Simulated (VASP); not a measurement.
Crystal: Cd.

```xyz
1
Lattice="2.8700 0.0000 0.0000 0.0000 2.8700 0.0000 0.0000 0.0000 2.8700" Properties=species:S:1:pos:R:3 pbc="T T T"
Cd    0.0000    0.0000    0.0000
```

This isn't the form of Cd at room conditions, which is hcp.

```yaml
Program: VASP 6.6.1
Task: relaxation of cell and atoms
Functional: PBEsol
Potentials_or_basis: VASP PAW PBE potentials, release 64 (Cd)
Cutoff: 500 eV
k_mesh: 8 × 8 × 8
Occupations: fermi-dirac, width 0.05 eV
Spin: no spin polarisation
```

At the start: pressure 2.3 GPa; volume 23.64 Å³/atom.

Where does the relaxation end?

Over 3 steps the energy falls by 7.4 meV/atom and the volume is 24.73 Å³/atom (+4.6 %); space group Pm-3m (No. 221, to 0.1 Å) before and after.

The path:
```
step  energy change (eV)  largest force (eV/Å)  pressure (GPa)  volume (Å³)
   1              0.0000                0.0000            2.27        23.64
   2             -0.0074                0.0000           -0.14        24.80
   3             -0.0074                0.0000            0.02        24.73
```

Final structure:
```cif
data_structure
_symmetry_space_group_name_H-M 'P 1'
_symmetry_Int_Tables_number 1
_cell_length_a 2.9133
_cell_length_b 2.9133
_cell_length_c 2.9133
_cell_angle_alpha 90.000
_cell_angle_beta 90.000
_cell_angle_gamma 90.000
_cell_volume 24.73
loop_
_atom_site_label
_atom_site_type_symbol
_atom_site_fract_x
_atom_site_fract_y
_atom_site_fract_z
_atom_site_occupancy
Cd1 Cd 0.00000 0.00000 0.00000 1
```

Caveat: the PAW data sets were made with another functional, which shifts forces and pressure a little.

The PBEsol cell relaxation behind this needed 22 s of wall time on one MPI rank of Intel Xeon 8259CL. The command was `mpirun -np 1 vasp_std > vasp.out`. The host was shared, so the time is rough.
